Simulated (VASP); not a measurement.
Input of a VASP 6.6.1 run:

The input INCAR:

```
SYSTEM = HfO2
PREC = Accurate ; ENCUT = 600
EDIFF = 1E-6 ; ISMEAR = 0
SIGMA = 0.01 ; LREAL = .False.
LASPH = .True. ; NELM = 120
ALGO = Normal ; ISIF = 2
LWAVE = .False. ; LCHARG = .False.
GGA = PE ; NBANDS = 31
GGA_COMPAT = .False.
```

File KPOINTS:

```
regular mesh
0
Gamma
  8 8 6
  0 0 0
```

Contents of POSCAR:

```
HfO2
1.0
    3.6043244527      0.0000000000      0.0000000000
    0.0000000000      3.6043244527      0.0000000000
    0.0000000000      0.0000000000      5.2635744174
Hf O
2 4
Direct
    0.5000000000      0.5000000000      0.5000000000
    0.0000000000      0.0000000000      0.0000000000
    0.0000000000      0.5000000000      0.6932930259
    0.5000000000      0.0000000000      0.8067069741
    0.5000000000      0.0000000000      0.3067069741
    0.0000000000      0.5000000000      0.1932930259
```

Potentials or basis: VASP PAW PBE potentials, release 64 (Hf_pv, O).

Command:

```bash
$ cat potpaw_PBE.64/Hf_pv/POTCAR potpaw_PBE.64/O/POTCAR > POTCAR
$ mpirun -np 1 vasp_std > vasp.out
```

Q: Predict the largest force.

A: 0.050 eV/Å.

Q: What does it give for the pressure?

A: -3.4 GPa.

Forces on the atoms (eV/Å):
```
Hf   0.000  0.000  0.000
Hf   0.000  0.000  0.000
O    0.000  0.000 -0.050
O    0.000  0.000  0.050
O    0.000  0.000  0.050
O    0.000  0.000 -0.050
```

Caveat: the cell stands under tension.

Cost: the PBE single point behind this (6 atoms in its input) took 1.8 min (wall time) on one MPI rank of Intel Xeon (Emerald Rapids). The host was shared with other jobs.
